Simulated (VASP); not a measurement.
# Cr (I4/mmm) in VASP: a series of runs

Cr is run at these levels: PBEsol; tasks: single point.

Everything below comes from runs of VASP 6.6.1. Logs are shortened: lines on timing, memory, paths and dates and some standing lists are left out, and cuts for length are marked.

**1. The cell of the first run**

The structure is tetragonal, space group I4/mmm (No. 139). Conventional cell: a = 2.923 Å, b = 2.923 Å, c = 2.806 Å, α = 90.00°, β = 90.00°, γ = 90.00°. Within 3.3 Å of Cr (site symmetry 4/mmm) lie 14 Cr at 2.50 to 2.92 Å.

**2. Single point, PBEsol**

INCAR reads:

```
PREC = Accurate ; ENCUT = 520
EDIFF = 1E-7 ; ISMEAR = 0
SIGMA = 0.15 ; LREAL = F
LASPH = T ; NELM = 80
ALGO = Fast ; ISIF = 2
LWAVE = F ; LCHARG = F
GGA = PS ; NBANDS = 12
```

KPOINTS reads:

```
Automatic mesh
0
Gamma
  26 26 26
```

POSCAR reads:

```
Cr
1.0
   -1.4617051946      1.4617051946      1.4032369868
    1.4617051946     -1.4617051946      1.4032369868
    1.4617051946      1.4617051946     -1.4032369868
Cr
1
Direct
    0.0000000000      0.0000000000      0.0000000000
```

Potentials or basis: VASP PAW PBE potentials, release 64 (Cr_pv).

Run with:

```
> cat potpaw_PBE.64/Cr_pv/POTCAR > POTCAR
> mpirun -np 1 vasp_std > vasp.out
```

OUTCAR:

```text
PREC = Accurate
   ENCUT = 520
   EDIFF = 1E-7
   ISMEAR = 0
   LREAL = F
   LASPH = T
   NELM = 80
   ISIF = 2
   GGA = PS

 ion  position               nearest neighbor table
   1  0.000  0.000  0.000-

  LATTYP: Found a body centered tetragonal cell.
 ALAT       =     2.9234103892
 C/A-ratio  =     0.9600000000

  Lattice vectors:

 A1 = (  -1.4617051946,   1.4617051946,   1.4032369868)
 A2 = (   1.4617051946,  -1.4617051946,   1.4032369868)
 A3 = (   1.4617051946,   1.4617051946,  -1.4032369868)

Analysis of symmetry for initial positions (statically):
=====================================================================
 Subroutine PRICEL returns:
 Original cell was already a primitive cell.

 Routine SETGRP: Setting up the symmetry group for a
 body centered tetragonal supercell.

 Subroutine GETGRP returns: Found 16 space group operations
 (whereof 16 operations were pure point group operations)
 out of a pool of 16 trial point group operations.

The static configuration has the point symmetry D_4h.

Analysis of symmetry for dynamics (positions and initial velocities):
=====================================================================
 Subroutine PRICEL returns:
 Original cell was already a primitive cell.

 Routine SETGRP: Setting up the symmetry group for a
 body centered tetragonal supercell.

 Subroutine GETGRP returns: Found 16 space group operations
 (whereof 16 operations were pure point group operations)
 out of a pool of 16 trial point group operations.

The dynamic configuration has the point symmetry D_4h.

 Subroutine INISYM returns: Found 16 space group operations
 (whereof 16 operations are pure point group operations),
 and found     1 'primitive' translations

----------------------------------------------------------------------------------------

                                     Primitive cell

  volume of cell :      11.9925

  direct lattice vectors                    reciprocal lattice vectors
    -1.461705195  1.461705195  1.403236987     0.000000000  0.342066240  0.356319000
     1.461705195 -1.461705195  1.403236987     0.342066240  0.000000000  0.356319000
     1.461705195  1.461705195 -1.403236987     0.342066240  0.342066240  0.000000000

  length of vectors
     2.498447156  2.498447156  2.498447156     0.493935767  0.493935767  0.483754716

  position of ions in fractional coordinates (direct lattice)
     0.000000000  0.000000000  0.000000000

  ion indices of the primitive-cell ions
   primitive index   ion index
                 1           1

----------------------------------------------------------------------------------------

 KPOINTS: Automatic mesh

Automatic generation of k-mesh.
 Grid dimensions read from file:
 generate k-points for:   26   26   26

 Generating k-lattice:

  Cartesian coordinates                     Fractional coordinates (reciprocal lattice)
     0.000000000  0.013156394  0.013704577     0.038461538 -0.000000000  0.000000000
     0.013156394  0.000000000  0.013704577    -0.000000000  0.038461538  0.000000000
     0.013156394  0.013156394  0.000000000     0.000000000  0.000000000  0.038461538

  Length of vectors
     0.018997530  0.018997530  0.018605951

  Shift w.r.t. Gamma in fractional coordinates (k-lattice)
     0.000000000  0.000000000  0.000000000

 Subroutine IBZKPT returns following result:
 ===========================================

 Found   1330 irreducible k-points:

 Following reciprocal coordinates:
            Coordinates               Weight
  0.000000  0.000000  0.000000      1.000000
  0.038462  0.000000  0.000000      8.000000
  0.076923  0.000000  0.000000      8.000000
  0.115385  0.000000  0.000000      8.000000
  0.153846 -0.000000  0.000000      8.000000
  0.192308  0.000000 -0.000000      8.000000
[... 16 lines left out ...]
  0.346154  0.038462 -0.000000     16.000000
  0.384615  0.038462 -0.000000     16.000000
 [... further k-points ...]
   k-points           NKPTS =   1330   k-points in BZ     NKDIM =   1330   number of bands    NBANDS=     12
   number of dos      NEDOS =    301   number of ions     NIONS =      1
   total plane-waves  NPLWV =   8000
   dimension x,y,z NGX =    20 NGY =   20 NGZ =   20
   dimension x,y,z NGXF=    40 NGYF=   40 NGZF=   40
   ions per type =               1
   NGX,Y,Z   is equivalent  to a cutoff of  13.31, 13.31, 13.31 a.u.
   NGXF,Y,Z  is equivalent  to a cutoff of  26.62, 26.62, 26.62 a.u.
 SYSTEM =  unknown system
   PREC   = accura    normal or accurate (medium, high low for compatibility)
   ISTART =      0    job   : 0-new  1-cont  2-samecut
   ICHARG =      2    charge: 1-file 2-atom 10-const
   ISPIN  =      1    spin polarized calculation?
   LNONCOLLINEAR =      F non collinear calculations
   LSORBIT =      F    spin-orbit coupling
   LASPH  =      T    aspherical Exc in radial PAW
   ENCUT  =  520.0 eV  38.22 Ry    6.18 a.u.   4.65  4.65  4.65*2*pi/ulx,y,z
   NELM   =     80;   NELMIN=  2; NELMDL= -5     # of ELM steps
   EDIFF  = 0.1E-06   stopping-criterion for ELM
   LREAL  =      F    real-space projection
   EDIFFG = 0.1E-05   stopping-criterion for IOM
   NSW    =      0    number of steps for IOM
   IBRION =     -1    ionic relax: 0-MD 1-quasi-New 2-CG
   NFREE  =      0    steps in history (QN), initial steepest desc. (CG)
   ISIF   =      2    stress and relaxation
   ISYM   =      2    0-nonsym 1-usesym 2-fastsym
   POTIM  = 0.5000    time-step for ionic-motion
   TEBEG  =    0.0;   TEEND  =   0.0 temperature during run
   PSTRESS=    0.0 pullay stress
   NELECT =      12.0000    total number of electrons
   NUPDOWN=      -1.0000    fix difference up-down
   EMIN   =  10.00;   EMAX   =-10.00  energy-range for DOS
   EFERMI =   0.00;   METHOD = LEGACY
   ISMEAR =     0;   SIGMA  =   0.15  broadening in eV -4-tet -1-fermi 0-gaus
   EFERMI_NEDOS =   21; number of points for ismear=-14 and -15
   IALGO  =     68    algorithm
   IMIX   =      4    mixing-type and parameters
     AMIX     =   0.40;   BMIX     =  1.00
     AMIX_MAG =   1.60;   BMIX_MAG =  1.00
  volume/ion in A,a.u.               =      11.99        80.93
  Fermi-wavevector in a.u.,A,eV,Ry     =   1.637439  3.094310 36.480015  2.681205
  Thomas-Fermi vector in A             =   2.728578
   LORBIT       =      0    0 simple, 1 ext, 2 COOP (PROOUT), +10 PAW based schemes
   GGA     = PS    functional components
   LHFCALC =     F    Hartree Fock is set to
   AEXX    =    0.0000 exact exchange contribution
   IVDW    =     0    specifies the selected vdW correction
   LEPSILON=     F    determine dielectric tensor
   LRPA    =     F    only Hartree local field effects (RPA)
 non-spin polarized calculation
 RMM-DIIS sequential band-by-band and
 Gauss-broadening in eV      SIGMA  =   0.15
  energy-cutoff  :      520.00
  volume of cell :       11.99
 maximum number of plane-waves:       338
   NGX =  9   NGY =  9   NGZ =  9

 number of electron      11.9999995 magnetization

 Free energy of the ion-electron system (eV)
  ---------------------------------------------------
  ext. energy  EPLUGINS =         0.00000000
  ---------------------------------------------------
  free energy    TOTEN  =       -10.18066616 eV

  energy without entropy =      -10.17179596  energy(sigma->0) =      -10.17623106

 E-fermi :  10.2977     XC(G=0): -13.6144

 val. band max:       10.2973430371   @ k =  -0.2308  -0.3462   0.2308
 cond. band min:      10.2978537861   @ k =  -0.2308  -0.2308   0.1154
 fundamental gap:      0.0005107490
 Fermi energy:        10.2976784618

 k-point     1 :       0.0000    0.0000    0.0000
  band No.  band energies     occupation
      1     -32.3381      2.00000
      2     -32.3381      2.00000
      3     -32.3159      2.00000
      4       2.5538      2.00000
      5       9.2265      2.00000
      6       9.5578      2.00000
      7       9.5578      2.00000
      8      11.1792      0.00000
      9      11.5215      0.00000
     10      17.3655      0.00000
     11      31.9969      0.00000
     12      31.9989      0.00000

 k-point     2 :       0.0385    0.0000    0.0000
  band No.  band energies     occupation
      1     -32.3458      2.00000
      2     -32.3421      2.00000
      3     -32.3209      2.00000
      4       2.6180      2.00000
      5       9.2343      2.00000
      6       9.5525      2.00000
      7       9.5670      2.00000
      8      11.1772      0.00000
      9      11.4999      0.00000
     10      17.3654      0.00000
     11      31.9236      0.00000
     12      32.0387      0.00000

 k-point     3 :       0.0769    0.0000    0.0000
  band No.  band energies     occupation
      1     -32.3781      2.00000
      2     -32.3538      2.00000
      3     -32.3260      2.00000
      4       2.8084      2.00000
      5       9.2218      2.00000
      6       9.5326      2.00000
      7       9.6311      2.00000
      8      11.1691      0.00000
      9      11.4468      0.00000
     10      17.3654      0.00000
     11      31.6355      0.00000
     12      32.1597      0.00000
[... 286 lines left out ...]
 k-point    23 :       0.3462    0.0385   -0.0000
  band No.  band energies     occupation
      1     -33.0148      2.00000
      2     -32.5633      2.00000
      3     -32.3472      2.00000
      4       5.9686      2.00000
      5       8.0826      2.00000
      6       9.7889      2.00000
      7      11.3066      0.00000
      8      11.7444      0.00000
      9      12.3436      0.00000
     10      17.3644      0.00000
     11      22.6387      0.00000
     12      27.7815      0.00000

 k-point    24 :       0.3846    0.0385   -0.0000
  band No.  band energies     occupation
      1     -33.0768      2.00000
      2     -32.5851      2.00000
      3     -32.3483      2.00000
      4       6.0489      2.00000
      5       7.9713      2.00000
      6      10.3040      0.95259
      7      11.3890      0.00000
      8      11.8186      0.00000
      9      12.7121      0.00000
     10      17.3637      0.00000
     11      21.4381      0.00000
     12      27.3316      0.00000

 [... further k-points ...]

------------------------ aborting loop because EDIFF is reached ----------------------------------------

  FORCE on cell =-STRESS in cart. coord.  units (eV):
  Direction    XX          YY          ZZ          XY          YZ          ZX
  --------------------------------------------------------------------------------------
  -------------------------------------------------------------------------------------
  Total       -1.6640406     -1.6640406     -0.6907307      0.0000000      0.0000000      0.0000000
  in kB     -222.3125164   -222.3125164    -92.2802473      0.0000000      0.0000000      0.0000000
  external PRESSURE =    -178.9684267 kB  Pullay stress =       0.0000000 kB

 VOLUME and BASIS-vectors are now :
 -----------------------------------------------------------------------------
  energy-cutoff  :      520.00
  volume of cell :       11.99
      direct lattice vectors                 reciprocal lattice vectors
    -1.461705195  1.461705195  1.403236987     0.000000000  0.342066240  0.356319000
     1.461705195 -1.461705195  1.403236987     0.342066240  0.000000000  0.356319000
     1.461705195  1.461705195 -1.403236987     0.342066240  0.342066240  0.000000000

 POSITION                                       TOTAL-FORCE (eV/Angst)
 -----------------------------------------------------------------------------------
      0.00000      0.00000      0.00000         0.000000     -0.000000     -0.000000
 -----------------------------------------------------------------------------------
    total drift:                                0.000000     -0.000000     -0.000000

  FREE ENERGIE OF THE ION-ELECTRON SYSTEM (eV)
  ---------------------------------------------------
  free  energy   TOTEN  =       -10.1806661578 eV

  energy  without entropy=      -10.1717959607  energy(sigma->0) =      -10.17623106
```

Wall time 77 s (1 thread of Intel Xeon 6975P-C (Granite Rapids), shared host); peak memory 0.28 GiB.

What came out:

```
Free energy            : -10.1807 eV
Pressure               : -17.9 GPa
Band gap on the k mesh : zero (band 6 reaches 12.62 eV, above the bottom of band 7 at 9.50 eV)
```

Stress tensor (GPa, compression positive):
```
-22.23   0.00   0.00
  0.00 -22.23   0.00
  0.00   0.00  -9.23
```

Caveat: the PAW data sets were made with another functional, which shifts forces and pressure a little; the run has no spin polarisation.

**3. Single point, PBEsol**

INCAR reads:

```
  PREC = Accurate
  ENCUT = 520
  EDIFF = 1E-7
  ISMEAR = 0
  SIGMA = 0.15
  LREAL = F
  LASPH = T
  NELM = 80
  ALGO = Fast
  ISIF = 2
  LWAVE = F
  LCHARG = F
  GGA = PS
  NBANDS = 12
```

KPOINTS is that of step 2.

POSCAR reads:

```
Cr
1.0
   -1.4186886743      1.4186886743      1.4896231080
    1.4186886743     -1.4186886743      1.4896231080
    1.4186886743      1.4186886743     -1.4896231080
Cr
1
Direct
    0.0000000000      0.0000000000      0.0000000000
```

Potentials or basis: VASP PAW PBE potentials, release 64 (Cr_pv).

Run with:

```
> cat potpaw_PBE.64/Cr_pv/POTCAR > POTCAR
> mpirun -np 1 vasp_std > vasp.out
```

It took 74 s on 1 thread of Intel Xeon 6975P-C (Granite Rapids), shared host; peak memory 0.29 GiB.

It converged, with:

```
Free energy            : -10.1757 eV
Pressure               : -17.8 GPa
Band gap on the k mesh : zero (band 6 reaches 12.58 eV, above the bottom of band 7 at 9.65 eV)
```

Stress tensor (GPa, compression positive):
```
-12.90   0.00   0.00
  0.00 -12.90   0.00
  0.00   0.00 -27.52
```

Levels at points of the mesh, in eV from the Fermi level:
```csv
k point,band 2,band 3,band 4,band 5,band 6,band 7,band 8,band 9,band 10,band 11
"(0.00, 0.00, 0.00)",-42.62,-42.62,-7.74,-0.97,-0.97,-0.60,0.86,1.24,7.07,21.33
"(0.50, 0.00, 0.00)",-42.87,-42.63,-4.25,-2.17,0.83,0.89,1.42,2.68,7.06,9.33
"(0.50, 0.50, 0.00)",-42.92,-42.65,-4.29,-2.62,1.31,1.33,1.52,2.75,7.06,9.80
"(0.50, 0.50, 0.50)",-43.16,-43.16,-4.19,-4.04,2.28,2.37,2.37,7.07,9.09,10.83
```

Caveat: the PAW data sets were made with another functional, which shifts forces and pressure a little; the run has no spin polarisation.
